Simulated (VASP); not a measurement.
## MoSe2: single point with LDA

The system is MoSe2.

```
Mo Se
1.0
     3.24825    0.00000    0.00000
    -1.62412    2.81306    0.00000
     0.00000    0.00000   12.74206
Mo Se
2 4
Direct
  0.66667 0.33333 0.75000
  0.33333 0.66667 0.25000
  0.33333 0.66667 0.88008
  0.66667 0.33333 0.38008
  0.33333 0.66667 0.61992
  0.66667 0.33333 0.11992
```

* Program: VASP 6.6.1
* Task: single point
* Functional: LDA
* Potentials or basis: VASP PAW LDA potentials, release 64 (Mo_sv, Se)
* Cutoff: 500 eV
* k mesh: 15 × 15 × 4
* Occupations: gaussian, width 0.02 eV
* Spin: no spin polarisation
* Dipole correction: no
* Further INCAR settings: ALGO = Normal; EDIFF = 1e-06; NBANDS = 35

```yaml
Pressure: 0.6 GPa
Largest_force: 0.076 eV/Å
Band_gap_on_the_k_mesh: 0.74 eV (least direct gap 1.52 eV)
```

Forces on the atoms (eV/Å):
```
Mo   0.000  0.000  0.000
Mo   0.000  0.000  0.000
Se   0.000  0.000  0.076
Se   0.000  0.000  0.076
Se   0.000  0.000 -0.076
Se   0.000  0.000 -0.076
```

Stress tensor (GPa, compression positive):
```
0.52 0.00 0.00
0.00 0.52 0.00
0.00 0.00 0.68
```

Levels at points of the mesh, in eV from the valence-band top:
```
           k point  band 24  band 25  band 26  band 27  band 28  band 29
(0.00, 0.00, 0.00)    -1.28    -0.75     0.00     2.55     2.55     2.63
(0.00, 0.00, 0.50)    -1.56    -0.18    -0.18     2.57     2.57     2.57
```

It took 7.1 min on 1 thread of Oxide Virtual Turin-like Processor, with other jobs on the host, peak memory 0.32 GiB.

A k mesh can miss the band edges.
